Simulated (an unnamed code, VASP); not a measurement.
## One calculation of SnGeP6, two programs

```xyz
8
Lattice="5.4183 0.0000 0.0000 0.0000 5.4183 0.0000 0.0000 0.0000 7.5357" Properties=species:S:1:pos:R:3 pbc="T T T"
Sn    2.7092    2.7092    3.7678
Ge    0.0000    0.0000    3.7678
P     0.0000    2.7092    4.8310
P     2.7092    0.0000    4.8310
P     0.0000    2.7092    2.7047
P     2.7092    0.0000    2.7047
P     0.0000    0.0000    0.9847
P     0.0000    0.0000    6.5510
```

Alike in both runs: functional PBE; k mesh 4 × 4 × 2; occupations gaussian, width 0.2 eV; no spin polarisation.

The unnamed code relaxed the structure, and its values are those at the end. VASP's run is a single point on that final structure, the one shown.

```csv
,VASP,unnamed code
version,VASP 6.6.1,unnamed code
potentials or method,"VASP PAW PBE potentials, release 64 (Sn_d, Ge_d, P)","scalar-relativistic, plane waves, PAW"
plane-wave cutoff (eV),520,420
valence electrons in the cell,58,58
```

|  | VASP | unnamed code | unnamed code less VASP |
| --- | --- | --- | --- |
| gap on the k mesh at the Fermi level (eV) | none | none | - |
| pressure (GPa) | 0.1 | 0.2 | +0.12 |
| rms of the force components (eV/Å) | 0.027 | 0.020 | -0.0074 |

A gap of «none» marks a metal or a gap that the smearing closes.

The k mesh is coarse, so the values compare programs but aren't converged.

How long it took:

|  | unnamed code | VASP |
| --- | --- | --- |
| wall time | 133 s | not given |
| run on | 1 thread | 1 core |
| processor | Intel Xeon Platinum 8259CL (Skylake/Cascade Lake) | AMD EPYC 9R45 (Zen 5) |
| launch command | `dft run input.yaml --threads 1 --pin off --max-ram 2560MiB --backend cpu --events-out ev --progress --plain --runs-dir out` | `mpirun -np 1 vasp_std > vasp.out` |

Each time is that of a single run on a shared host, so it is rough. The unnamed code's time covers its whole relaxation, of 16 steps. The unnamed code was a development build. These times show the scale of the cost.
